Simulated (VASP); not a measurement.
Set up this calculation in VASP 6.6.1, as the native input.

```yaml
Task: single point
Functional: r2SCAN
Potentials_or_basis: VASP PAW PBE potentials, release 64 (Zn, Se)
Cutoff: 550 eV
k_mesh: 4 × 4 × 4
Occupations: gaussian, width 0.01 eV
Spin: no spin polarisation
Dipole_correction: no
Further_INCAR_settings: ALGO = Normal; EDIFF = 1e-06; NBANDS = 16
```

The system is ZnSe.

```
CELL_PARAMETERS angstrom
0.00000 2.83242 2.83242
2.83242 0.00000 2.83242
2.83242 2.83242 0.00000
ATOMIC_POSITIONS crystal
Zn 0.00000 0.00000 0.00000
Se 0.25000 0.25000 0.25000
```

The input as run:

POSCAR

```
ZnSe
1.0
    0.0000000000      2.8324246788      2.8324246788
    2.8324246788      0.0000000000      2.8324246788
    2.8324246788      2.8324246788      0.0000000000
Zn Se
1 1
Direct
    0.0000000000      0.0000000000      0.0000000000
    0.2500000000      0.2500000000      0.2500000000
```

INCAR.step1

```
SYSTEM = ZnSe
PREC = Accurate
ENCUT = 550
ISMEAR = 0
SIGMA = 0.01
LREAL = .False.
LASPH = .True.
NELM = 120
NBANDS = 16
GGA = PE
ALGO = Normal
EDIFF = 1E-5
LWAVE = .True.
LCHARG = .False.
GGA_COMPAT = .False.
```

INCAR.step2

```
SYSTEM = ZnSe
PREC = Accurate
ENCUT = 550
EDIFF = 1E-6
ISMEAR = 0
SIGMA = 0.01
LREAL = .False.
LASPH = .True.
NELM = 120
ALGO = Normal
ISIF = 2
LWAVE = .False.
LCHARG = .True.
METAGGA = R2SCAN
LMIXTAU = .True.
LELF = .True.
LVHAR = .True.
NBANDS = 16
ISTART = 1
GGA_COMPAT = .False.
```

KPOINTS

```
Automatic mesh
0
Gamma
  4 4 4
  0 0 0
```

Potentials or basis: VASP PAW PBE potentials, release 64 (Zn, Se).

Command:

```bash
$ cat potpaw_PBE.64/Zn/POTCAR potpaw_PBE.64/Se/POTCAR > POTCAR
$ cp INCAR.step1 INCAR
$ mpirun -np 1 vasp_std > vasp.out
$ cp INCAR.step2 INCAR
$ mpirun -np 1 vasp_std > vasp.out
```

It gave:

```
Pressure               : 0.4 GPa
Band gap on the k mesh : 1.86 eV
```

Caveat: the k points lie up to 0.48 Å⁻¹ apart; the PAW data sets were made with another functional, which shifts forces and pressure a little.

Run time: 43 s on 1 thread of Intel(R) Xeon(R) Platinum 8259CL CPU @ 2.50GHz (Skylake/Cascade Lake), with other jobs on the host, peak memory 0.18 GiB.
